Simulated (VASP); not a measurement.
C:

```
C
1.0
     0.00000    1.78012    1.78012
     1.78012    0.00000    1.78012
     1.78012    1.78012    0.00000
C
2
Direct
  0.00000 0.00000 0.00000
  0.25000 0.25000 0.25000
```

Base run:

| Item | Value |
| --- | --- |
| Program | VASP 6.6.1 |
| Functional | r2SCAN0 |
| Potentials or basis | VASP PAW PBE potentials, release 64 (C) |
| Cutoff | 520 eV |
| k mesh | 8 × 8 × 8 |
| Occupations | gaussian, width 0.01 eV |
| Spin | no spin polarisation |

Its results: band gap on the k mesh 6.14 eV (least direct gap 7.83 eV); pressure -6.9 GPa.

The run is repeated on the same cell with these changes: functional from r2SCAN0 to PBE0. What comes out?

Band gap on the k mesh 6.06 eV (least direct gap 7.73 eV); pressure -5.0 GPa.

Caveats: the cell stands under tension; the PAW data sets were made with another functional, which shifts forces and pressure a little.

A k mesh can miss the band edges.

Wall times with 2 atoms in the input: r2SCAN0 single point, 8.3 min; PBE0 single point, 8.3 min. They ran on one MPI rank of Intel Xeon Platinum 8375C (Ice Lake). Launch command: `mpirun -np 1 vasp_std > vasp.out`. This isn't a like-for-like benchmark. The hosts were shared with other jobs.
